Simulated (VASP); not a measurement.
Write the native input for VASP 6.6.1 that does the following.

```yaml
Task: relaxation of cell and atoms
Functional: PBE
Potentials_or_basis: VASP PAW PBE potentials, release 64 (Cr_pv)
Cutoff: 600 eV
k_mesh: 20 × 20 × 20
Occupations: gaussian, width 0.1 eV
Spin: no spin polarisation
Dipole_correction: no
Further_INCAR_settings: ALGO = Normal; EDIFF = 1e-06; IBRION = 2; EDIFFG = -0.005; NSW = 100; ISIF = 3
```

The structure of Cr lies in POSCAR:

```
Cr
1.0
    0.0000000000      1.8000000000      1.8000000000
    1.8000000000      0.0000000000      1.8000000000
    1.8000000000      1.8000000000      0.0000000000
Cr
1
Direct
    0.0000000000      0.0000000000      0.0000000000
```

These files were run (other wordings do the same):

INCAR

```
SYSTEM = Cr
ALGO = Normal
EDIFF = 1E-6
EDIFFG = -0.005
ENCUT = 600
GGA = PE
IBRION = 2
ISIF = 3
ISMEAR = 0
LASPH = .True.
LCHARG = .False.
LREAL = .False.
LWAVE = .False.
NELM = 60
NSW = 100
PREC = Accurate
SIGMA = 0.1
```

KPOINTS

```
k-points
0
Gamma
  20 20 20
  0 0 0
```

Potentials or basis: VASP PAW PBE potentials, release 64 (Cr_pv).

Launch:

```console
$ cat potpaw_PBE.64/Cr_pv/POTCAR > POTCAR
$ mpirun -np 1 vasp_std > vasp.out
```

It gave:

* Relaxed volume: 11.86 Å³/atom
* Relaxed cell: a = 2.559 Å, b = 2.559 Å, c = 2.559 Å, α = 60.00°, β = 60.00°, γ = 60.00°
* Space group after relaxing (to 0.05 Å): Fm-3m (No. 225)
* Energy gained by relaxing: 2.3 meV/atom
* Ionic steps: 3
* Pressure after relaxing: 0.0 GPa
* Band gap on the k mesh: zero (band 6 reaches 12.87 eV, above the bottom of band 7 at 9.93 eV)

Caveat: the run has no spin polarisation.

It took 73 s on 1 thread of Intel Xeon 8259CL, on a shared host, peak memory 0.16 GiB.
